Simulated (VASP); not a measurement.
A run of VASP 6.6.1:

File INCAR:

```
PREC = Accurate ; ENCUT = 520
EDIFF = 1E-6 ; ISMEAR = -1
SIGMA = 0.1 ; LREAL = F
LASPH = T ; NELM = 60
ALGO = Normal ; ISIF = 2
LWAVE = F ; LCHARG = F
GGA = CA ; NBANDS = 24
```

File KPOINTS:

```
regular mesh
0
Gamma
  9 9 9
```

Contents of POSCAR:

```
CaF3
1.0
   -1.8994070000      1.8994070000      3.2226830000
    1.8994070000     -1.8994070000      3.2226830000
    1.8994070000      1.8994070000     -3.2226830000
Ca F
1 3
Direct
    0.0000000000      0.0000000000      0.0000000000
    0.7500000000      0.2500000000      0.5000000000
    0.2368379973      0.7500000000      0.4868379973
    0.5000000000      0.5000000000      0.0000000000
```

Potentials or basis: VASP PAW LDA potentials, release 64 (Ca_sv, F).

Command:

```bash
$ cat potpaw_LDA.64/Ca_sv/POTCAR potpaw_LDA.64/F/POTCAR > POTCAR
$ mpirun -np 1 vasp_std > vasp.out
```

Hardware: 1 thread of Intel(R) Xeon(R) 6975P-C (Granite Rapids), on a shared host.

Task: Estimate the wall time of this run.

Result: Run time: 2 min on 1 thread of Intel(R) Xeon(R) 6975P-C (Granite Rapids), with other jobs on the host, peak memory 0.3 GiB. Counts: scf iterations 16, k points 205.
